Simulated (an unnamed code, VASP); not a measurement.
Two plane-wave programs on EuO

```
Eu O
1.0
     0.00000    2.53030   -2.53030
     0.00000    2.53030    2.53030
     5.06059    0.00000    0.00000
Eu O
2 2
Cartesian
  0.0000 0.0000 0.0000
  2.5303 2.5303 0.0000
  2.5303 2.5303 2.5303
  5.0606 5.0606 2.5303
```

Alike in both runs: task single point; functional PBE; k mesh 8 × 8 × 6; occupations gaussian, width 0.05 eV; collinear spin.

|  | VASP | unnamed code |
| --- | --- | --- |
| version | VASP 6.6.1 | unnamed code |
| potentials or method | VASP PAW PBE potentials, release 64 (Eu, O) | scalar-relativistic, plane waves, PAW |
| plane-wave cutoff (eV) | 600 | 420 |
| valence electrons in the cell | 46 | 46 |

The unnamed code gave:

```
gap on the k mesh at the Fermi level (eV)                     : none
pressure (GPa)                                                : 0.1
net moment per atom (μB)                                      : 3.48
size of the moment on the site where the two differ most (μB) : 0.08
```

**Question.** Which values does VASP return?

**Answer.** gap on the k mesh at the Fermi level (eV): none; pressure (GPa): -0.1; net moment per atom (μB): 3.47; size of the moment on the site where the two differ most (μB): 0.10.

Site moments also hang on the region over which each program counts them. A gap of «none» marks a metal or a gap that the smearing closes. The functional is the same, so the differences come from potentials, cutoffs and numerics.

Spin-orbit coupling is off throughout.

Run times:

- unnamed code: 27 s of wall time on 2 threads of an Arm Neoverse N1, started by `dft run input.yaml --threads 2 --pin off --max-ram 5120MiB --backend cpu --events-out ev --progress --plain --runs-dir out`.

Each run was timed once on a shared host, so it is rough. A run may also have computed things that aren't shown. The unnamed code was a development build. These times show the scale of the cost.
